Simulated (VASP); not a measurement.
## Mo: single point with PBEsol

Mo:

```
Mo
1.0
    -1.57100    1.57100   -1.57100
    -1.57100   -1.57100    1.57100
     0.00000    6.46078    6.46078
Mo
4
Direct
  0.00000 0.00000 0.85106
  0.50000 0.50000 0.12158
  0.00000 0.00000 0.36474
  0.50000 0.50000 0.60790
```

This cell differs from its parent crystal: the distance across one plane changed.

```yaml
Program: VASP 6.6.1
Task: single point
Functional: PBEsol
Potentials_or_basis: VASP PAW PBE potentials, release 64 (Mo_sv)
Cutoff: 520 eV
k_mesh: 18 × 18 × 6
Occupations: gaussian, width 0.15 eV
Spin: no spin polarisation
```

```
Pressure               : -8.4 GPa
Largest force          : 1.085 eV/Å
Band gap on the k mesh : zero (bands 28 and 29 overlap by 2.55 eV)
```

Forces in eV/Å, atoms in the order of the input:
```
Mo   0.000  0.767  0.767
Mo   0.000 -0.767 -0.767
Mo   0.000 -0.049 -0.049
Mo   0.000  0.049  0.049
```

Stress tensor (GPa, compression positive):
```
-6.31  0.00  0.00
 0.00 -9.44 -2.48
 0.00 -2.48 -9.44
```

Levels at points of the mesh, in eV from the Fermi level:
| k point | band 25 | band 26 | band 27 | band 28 | band 29 | band 30 | band 31 | band 32 |
| --- | --- | --- | --- | --- | --- | --- | --- | --- |
| (0.00, 0.00, 0.00) | -1.48 | -1.45 | -1.39 | -1.15 | 0.85 | 1.11 | 1.18 | 1.34 |
| (0.50, 0.00, 0.00) | -1.67 | -1.67 | 1.35 | 1.35 | 1.58 | 1.58 | 1.68 | 1.68 |
| (0.50, 0.50, 0.00) | -0.99 | -0.39 | 0.23 | 0.39 | 1.44 | 1.69 | 1.97 | 3.68 |
| (0.00, 0.00, 0.50) | -1.70 | -1.44 | -0.79 | -0.38 | -0.24 | 0.01 | 1.18 | 1.26 |
| (0.50, 0.00, 0.50) | -0.32 | -0.32 | -0.17 | -0.17 | 1.54 | 1.54 | 1.59 | 1.59 |
| (0.50, 0.50, 0.50) | -1.18 | -0.81 | 0.38 | 0.84 | 1.59 | 2.21 | 2.22 | 2.33 |

Run time: 21 min on 1 thread of AMD EPYC 7R43 64-Core Processor (Zen 3) (shared host), peak memory 0.58 GiB.

Caveat: the cell differs from its parent crystal (the distance across one plane changed); the cell stands under tension; the PAW data sets were made with another functional, which shifts forces and pressure a little.
